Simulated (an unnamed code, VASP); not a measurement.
# HgTe in VASP and in the unnamed code

The input POSCAR:

```
HgTe
1.0
    4.7685305519      0.0000000000      0.0000000000
   -2.3842652759      4.1296685966      0.0000000000
    0.0000000000      0.0000000000     10.2932425815
Hg Te
3 3
Direct
    0.2950720909      0.2950720909      0.0000000000
    0.0000000000      0.7049279091      0.6666666667
    0.7049279091      0.0000000000      0.3333333333
    0.4978622202      0.4978622202      0.5000000000
    0.0000000000      0.5021377798      0.1666666667
    0.5021377798      0.0000000000      0.8333333333
```

Contents of INCAR.step1:

```
  PREC = Accurate
  ENCUT = 520
  ISMEAR = 0
  SIGMA = 0.02
  LREAL = F
  LASPH = T
  NELM = 60
  NBANDS = 36
  GGA = PE
  ALGO = Normal
  EDIFF = 1E-4
  LWAVE = T
  LCHARG = F
```

The input INCAR.step2:

```
  PREC = Accurate
  ENCUT = 520
  EDIFF = 1E-6
  ISMEAR = 0
  SIGMA = 0.02
  LREAL = F
  LASPH = T
  NELM = 60
  ALGO = Normal
  ISIF = 2
  LWAVE = F
  LCHARG = F
  METAGGA = R2SCAN
  LMIXTAU = T
  NBANDS = 36
  ISTART = 1
```

Contents of KPOINTS:

```
regular mesh
0
Gamma
  6 6 4
```

Input for the unnamed code:

```yaml
crystal:
  lattice:
    - [4.7685305519, 0.0, 0.0]
    - [-2.3842652759, 4.1296685966, 0.0]
    - [0.0, 0.0, 10.2932425815]
  atoms:
    - { symbol: Hg, position: [0.2950720909, 0.2950720909, 0.0] }
    - { symbol: Hg, position: [0.0, 0.7049279091, 0.6666666667] }
    - { symbol: Hg, position: [0.7049279091, 0.0, 0.3333333333] }
    - { symbol: Te, position: [0.4978622202, 0.4978622202, 0.5] }
    - { symbol: Te, position: [0.0, 0.5021377798, 0.1666666667] }
    - { symbol: Te, position: [0.5021377798, 0.0, 0.8333333333] }
basis:
  ecutwfc: 500
kpoints:
  mp_grid: { grid: [6, 6, 4] }
  band_path: { path: [VBM, CBM], npoints: 2 }
hamiltonian:
  xc: r2scan
scf:
  occupations: { method: gaussian, width: 0.02 }
output:
  forces: true
  stress: true
  eigenvalues: true
checkpoint:
  read: start.run
  write: ck
  compress: false
  write_wavefunctions: false
  write_every: 100000
```

Alike in both runs: task single point; functional r2SCAN; k mesh 6 × 6 × 4; occupations gaussian, width 0.02 eV; no spin polarisation.

```csv
,VASP,unnamed code
version,VASP 6.6.1,unnamed code
potentials or method,"VASP PAW PBE potentials, release 64 (Hg, Te), cutoff 520 eV","scalar-relativistic, plane waves, PAW"
valence electrons in the cell,54,108
```

The unnamed code gave:

| Quantity | Value |
| --- | --- |
| gap on the k mesh at the Fermi level (eV) | 1.13 |
| least direct gap on the mesh (eV) | 1.23 |
| pressure (GPa) | -0.3 |
| traceless stress, the component that is largest in VASP (GPa) | 0.25 |
| rms of the force components (eV/Å) | 0.001 |

Estimate VASP's values.

gap on the k mesh at the Fermi level (eV): 1.11; least direct gap on the mesh (eV): 1.20; pressure (GPa): -0.1; traceless stress, the component that is largest in VASP (GPa): 0.27; rms of the force components (eV/Å): 0.015.

VASP's potentials were made for PBE, not for r2SCAN. Atom by atom the forces differ by 0.016 eV/Å (rms over components). VASP's potentials hold 54 valence electrons a cell and the unnamed code's 108, so a difference there can come from the potentials and not from the codes.

Spin-orbit coupling is off throughout.

Run times:

- unnamed code: 59 s of wall time on 1 thread of an AMD EPYC 9R45 (Zen 5), started by `dft run input.yaml --threads 1 --pin off --max-ram 2560MiB --backend cpu --events-out ev --progress --plain --runs-dir out`.

Each run was timed once on a shared host, so it is rough. A time includes anything else that the run computed. The unnamed code was a development build. These times show the scale of the cost.
